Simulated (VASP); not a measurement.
A run of VASP 6.6.1:

The input INCAR:

```
PREC = Accurate
ENCUT = 600
EDIFF = 1E-7
ISMEAR = -1
SIGMA = 0.08
LREAL = F
LASPH = T
NELM = 150
ALGO = Normal
ISIF = 3
LWAVE = F
LCHARG = F
ISPIN = 2
MAGMOM = 3 3
LORBIT = 11
LMAXMIX = 4
GGA = PS
IBRION = 2
NSW = 60
EDIFFG = -0.005
```

File KPOINTS:

```
regular mesh
0
Gamma
  15 15 15
```

Contents of POSCAR:

```
Mn
1.0
    0.0000000000      2.3619879353      2.3619879353
    2.3619879353      0.0000000000      2.3619879353
    2.3619879353      2.3619879353      0.0000000000
Mn
2
Direct
   -0.1250000000     -0.1250000000     -0.1250000000
    0.1250000000      0.1250000000      0.1250000000
```

Potentials or basis: VASP PAW PBE potentials, release 64 (Mn_pv).

Run with:

```console
$ cat potpaw_PBE.64/Mn_pv/POTCAR > POTCAR
$ mpirun -np 1 vasp_std > vasp.out
```

Hardware: 1 thread of Intel Xeon 8259CL, on a shared host.

Task: How long does it take, and how much memory?

Result: It took 12 min on 1 thread of Intel Xeon 8259CL, with other jobs on the host, peak memory 0.26 GiB. Counts: scf iterations 94, k points 120, ion steps 17.
